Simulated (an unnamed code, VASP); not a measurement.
# Two plane-wave programs on ZnCu2SnS4

INCAR

```
PREC = Accurate
ENCUT = 520
EDIFF = 1E-6
ISMEAR = -1
SIGMA = 0.05
LREAL = False
LASPH = True
NELM = 80
ALGO = Normal
ISIF = 2
LWAVE = False
LCHARG = False
GGA = RP
NBANDS = 46
```

The input KPOINTS:

```
regular mesh
0
Gamma
  7 7 7
```

File POSCAR:

```
ZnCu2SnS4
1.0
   -2.7171000000      2.7171000000      5.4248000000
    2.7171000000     -2.7171000000      5.4248000000
    2.7171000000      2.7171000000     -5.4248000000
Sn Zn Cu S
1 1 2 4
Direct
    0.5000000000      0.5000000000      0.0000000000
    0.2500000000      0.7500000000      0.5000000000
    0.7500000000      0.2500000000      0.5000000000
    0.0000000000      0.0000000000      0.0000000000
    0.6279900000      0.6283900000      0.5128000000
    0.8848100000      0.3720100000      0.0004000000
    0.1155900000      0.1151900000      0.4872000000
    0.3716100000      0.8844100000      0.9996000000
```

File input.yaml:

```yaml
crystal:
  lattice:
    - [-2.7171, 2.7171, 5.4248]
    - [2.7171, -2.7171, 5.4248]
    - [2.7171, 2.7171, -5.4248]
  atoms:
    - { symbol: Sn, position: [0.5, 0.5, 0.0] }
    - { symbol: Zn, position: [0.25, 0.75, 0.5] }
    - { symbol: Cu, position: [0.75, 0.25, 0.5] }
    - { symbol: Cu, position: [0.0, 0.0, 0.0] }
    - { symbol: S, position: [0.62799, 0.62839, 0.5128] }
    - { symbol: S, position: [0.88481, 0.37201, 0.0004] }
    - { symbol: S, position: [0.11559, 0.11519, 0.4872] }
    - { symbol: S, position: [0.37161, 0.88441, 0.9996] }
hamiltonian:
  xc: rpbe
  pseudopotentials: { kind: paw }
kpoints:
  mp_grid: { grid: [7, 7, 7] }
  band_path:
    path:
      - [[0.0, 0.0, 0.0], [0.0, 0.0, 0.5], [-0.125433571, 0.125433571, 0.5], [-0.3127167855, 0.3127167855, 0.3127167855], [0.0, 0.0, 0.0], [0.5, 0.5, -0.5], [0.3127167855, 0.6872832145, -0.3127167855], [0.0, 0.5, 0.0], [0.25, 0.25, 0.25], [0.5, 0.5, -0.125433571], [0.5, 0.5, -0.5]]
      - [[0.0, 0.0, 0.5], [0.25, 0.25, 0.25]]
    npoints: 10
scf:
  occupations: { method: fermi_dirac, width: 0.05 }
  n_extra_bands: 20
output:
  forces: true
  stress: true
  eigenvalues: true
  fatbands: false
  write_density: true
  write_potential: true
  elf: true
  volumetric_format: npy
```

Alike in both runs: functional RPBE; k mesh 7 × 7 × 7; occupations fermi-dirac, width 0.05 eV; no spin polarisation.

```csv
,VASP,unnamed code
version,VASP 6.6.1,unnamed code
potentials or method,"VASP PAW PBE potentials, release 64 (Sn_d, Zn, Cu, S)",unnamed-code PAW
plane-wave cutoff (eV),520,420
valence electrons in the cell,72,88
task,single point,band structure
```

```tsv
	VASP	unnamed code	unnamed code less VASP
gap on the k mesh at the Fermi level (eV)	0.40	0.37	-0.029
least direct gap on the mesh (eV)	0.40	0.37	-0.029
pressure (GPa)	4.5	4.5	0.00
traceless stress, the component that is largest in VASP (GPa)	-0.07	-0.07	+0.004
rms of the force components (eV/Å)	0.218	0.233	+0.0147
```

VASP's potentials were made for PBE, not for RPBE. Atom by atom the forces differ by 0.017 eV/Å (rms over components). The functional is the same, so the differences come from potentials, cutoffs and numerics. VASP's potentials hold 72 valence electrons a cell and the unnamed code's 88, so a difference there can come from the potentials and not from the codes.

Time and hardware:

- unnamed code: 36 s of wall time on 4 threads of an Arm Neoverse V2, started by `dft run input.yaml --threads 4 --pin off --max-ram 11264MiB --backend cpu --events-out ev --progress --plain --runs-dir out`.

Each time is that of a single run on a host shared with other jobs, which can slow it. A run may also have computed things that aren't shown. The unnamed code was a development build.
